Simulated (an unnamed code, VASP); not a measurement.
**AlN in VASP and in the unnamed code**

```
Al N
1.0
     3.08862    0.00000   -0.46329
    -1.54431    2.67482    0.23165
    -0.74154    0.00000    5.14133
Al N
2 2
Direct
  0.33333 0.66667 0.00152
  0.66667 0.33333 0.50152
  0.33333 0.66667 0.38348
  0.66667 0.33333 0.88348
```

Change from the starting cell: engineering shear strain xz -0.3000, normal strain along z +0.0400.

Alike in both runs: task relaxation of the atoms; functional LDA; k mesh 9 × 9 × 6; occupations gaussian, width 0.05 eV; no spin polarisation.

```csv
,VASP,unnamed code
version,VASP 6.6.1,unnamed code
potentials or method,"VASP PAW LDA potentials, release 64 (Al, N)","scalar-relativistic, plane waves, PAW"
plane-wave cutoff (eV),520,520
valence electrons in the cell,16,16
```

VASP gave:

* gap on the k mesh at the Fermi level, each at its own relaxed structure (eV): 2.78

Task: What did the unnamed code give for the same quantities?

Result: gap on the k mesh at the Fermi level, each at its own relaxed structure (eV): 2.79.

The unnamed code warns that its potentials were made for another functional, while VASP's fit it. LDA's correlation is that of Perdew and Zunger in VASP and of Perdew and Wang (1992) in the unnamed code. The unnamed code's warnings: stress scf threshold loose.

Run times:

|  | VASP | unnamed code |
| --- | --- | --- |
| wall time | not given | 35 s |
| run on | 1 core | 1 thread |
| processor | Intel Xeon 6975P-C (Granite Rapids) | Intel Xeon Platinum 8259CL (Skylake/Cascade Lake) |
| launch command | `mpirun -np 1 vasp_std > vasp.out` | `dft run input.yaml --threads 1 --pin off --max-ram 2048MiB --backend cpu --events-out ev --progress --plain --runs-dir out` |

Each time is that of a single run on a shared host, so it is rough. The unnamed code's time covers its whole relaxation, of 5 steps. The unnamed code was a development build. These times show the scale of the cost.
